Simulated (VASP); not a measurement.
A run of VASP 6.6.1 is set up as follows.

The input INCAR:

```
SYSTEM = Cd2TeO3
PREC     = Accurate       ! precision mode
ENCUT    = 600            ! plane-wave cutoff, eV
EDIFF    = 1E-6           ! SCF threshold, eV
ISMEAR   = 0              ! smearing method
SIGMA    = 0.1            ! smearing width, eV
LREAL    = .FALSE.        ! projectors in reciprocal space
LASPH    = .TRUE.         ! aspherical terms in the spheres
NELM     = 60             ! most SCF steps
ALGO     = Normal         ! electronic algorithm
ISIF     = 3              ! what is computed and relaxed
LWAVE    = .FALSE.        ! write WAVECAR
LCHARG   = .FALSE.        ! write CHGCAR
GGA      = PE             ! functional
IBRION   = 2              ! ionic algorithm
NSW      = 100            ! ionic steps
EDIFFG   = -0.01          ! ionic threshold
```

Contents of KPOINTS:

```
Automatic mesh
0
G
  12 12 6
  0 0 0
```

Contents of POSCAR:

```
Cd2TeO3
1.0
    3.8400197472      0.0000000000      0.0000000000
   -1.9200098736      3.3255546521      0.0000000000
    0.0000000000      0.0000000000      7.7465691972
Cd Te O
2 1 3
Direct
    0.0000000000      0.0000000000      0.3210015172
    0.0000000000      0.0000000000      0.6789984828
    0.3333333333      0.6666666667      0.0000000000
    0.3333333333      0.6666666667      0.5000000000
    0.6666666667      0.3333333333      0.0000000000
    0.6666666667      0.3333333333      0.5000000000
```

Potentials or basis: VASP PAW PBE potentials, release 64 (Cd, Te, O).

Run with:

```console
$ cat potpaw_PBE.64/Cd/POTCAR potpaw_PBE.64/Te/POTCAR potpaw_PBE.64/O/POTCAR > POTCAR
$ mpirun -np 1 vasp_std > vasp.out
```

**Question.** Estimate the space group after relaxing (to 0.1 Å).

**Answer.** P-6m2 (No. 187).

**Question.** What does it give for the relaxed volume?

**Answer.** 16.38 Å³/atom.

Final structure:
```yaml
crystal:
  lattice:
    - [3.84926, 0.00000, 0.00000]
    - [-1.92463, 3.33356, 0.00000]
    - [0.00000, 0.00000, 7.65896]
  atoms:
    - { symbol: Cd, position: [0.00000, 0.00000, 0.31953] }
    - { symbol: Cd, position: [0.00000, 0.00000, 0.68047] }
    - { symbol: Te, position: [0.33333, 0.66667, 0.00000] }
    - { symbol: O, position: [0.33333, 0.66667, 0.50000] }
    - { symbol: O, position: [0.66667, 0.33333, 0.00000] }
    - { symbol: O, position: [0.66667, 0.33333, 0.50000] }
```

Run time: the PBE cell relaxation behind this (6 atoms in its input) took 31 min (wall time) on one MPI rank of Intel Xeon 8259CL. The host was shared with other jobs, which can slow a run.
